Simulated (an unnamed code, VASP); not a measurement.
**Au: VASP beside the unnamed code**

```xyz
1
Lattice="0.0000 2.0230 2.0230 2.0230 0.0000 2.0230 2.0230 2.0230 0.0000" Properties=species:S:1:pos:R:3 pbc="T T T"
Au    0.0000    0.0000    0.0000
```

Alike in both runs: task single point; functional LDA; k mesh 13 × 13 × 13; occupations methfessel-paxton of order 1, width 0.1 eV; no spin polarisation.

|  | VASP | unnamed code |
| --- | --- | --- |
| version | VASP 6.6.1 | unnamed code |
| potentials or method | VASP PAW LDA potentials, release 64 (Au), cutoff 520 eV | plane waves (420 eV) with PAW, scalar-relativistic |
| valence electrons in the cell | 11 | 19 |

VASP gave:

```
pressure (GPa) : 0.4
```

Task: Which values does the unnamed code return?

Result: Pressure (GPa): -0.1.

LDA's correlation is that of Perdew and Zunger in VASP and of Perdew and Wang (1992) in the unnamed code. VASP's potentials hold 11 valence electrons a cell and the unnamed code's 19, so a difference there can come from the potentials and not from the codes.

Neither program's run includes spin-orbit coupling.

Time and hardware:

- unnamed code: 0.71 s of wall time on 2 threads of an Arm Neoverse V1, started by `dft run input.yaml --threads 2 --pin off --max-ram 5120MiB --backend cpu --events-out ev --progress --plain --runs-dir out`.

Each time is that of a single run on a host shared with other jobs, which can slow it. A run may also have computed things that aren't shown. The unnamed code was a development build.
